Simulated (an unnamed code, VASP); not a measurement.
**One calculation of TaN, two programs**

```
Ta N
1.0
     0.00000    2.23232    2.17427
     2.23232    0.00000    2.17427
     2.23232    2.23232    0.00000
Ta N
1 1
Direct
  0.49564 0.50436 0.50436
  0.05634 0.94366 0.94366
```

Change from the starting cell: mode 4 frozen in at -0.245 Å, equal normal strain along x and y +0.0267.

Alike in both runs: task single point; functional LDA; k mesh 18 × 18 × 18; occupations gaussian, width 0.15 eV; no spin polarisation.

```csv
,VASP,unnamed code
version,VASP 6.6.1,unnamed code
potentials or method,"VASP PAW LDA potentials, release 64 (Ta_sv_GW, N)","scalar-relativistic, plane waves, PAW"
plane-wave cutoff (eV),700,520
valence electrons in the cell,18,18
```

```csv
,VASP,unnamed code,unnamed code less VASP
gap on the k mesh at the Fermi level (eV),none,none,-
pressure (GPa),-5.1,-6.1,-0.98
"traceless stress, the component that is largest in VASP (GPa)",16.73,16.49,-0.235
rms of the force components (eV/Å),1.394,1.361,-0.0330
```

LDA's correlation is that of Perdew and Zunger in VASP and of Perdew and Wang (1992) in the unnamed code. Atom by atom the forces differ by 0.033 eV/Å (rms over components). A gap of «none» marks a metal or a gap that the smearing closes.

Spin-orbit coupling is off throughout.

How long it took:

- unnamed code: 12 s of wall time on 1 thread of an Intel Xeon 6975P-C (Granite Rapids), started by `dft run input.yaml --threads 1 --pin off --max-ram 2048MiB --backend cpu --events-out ev --progress --plain --runs-dir out`.

Each run was timed once on a host shared with other jobs, which can slow it. A run may also have computed things that aren't shown. The unnamed code was a development build.
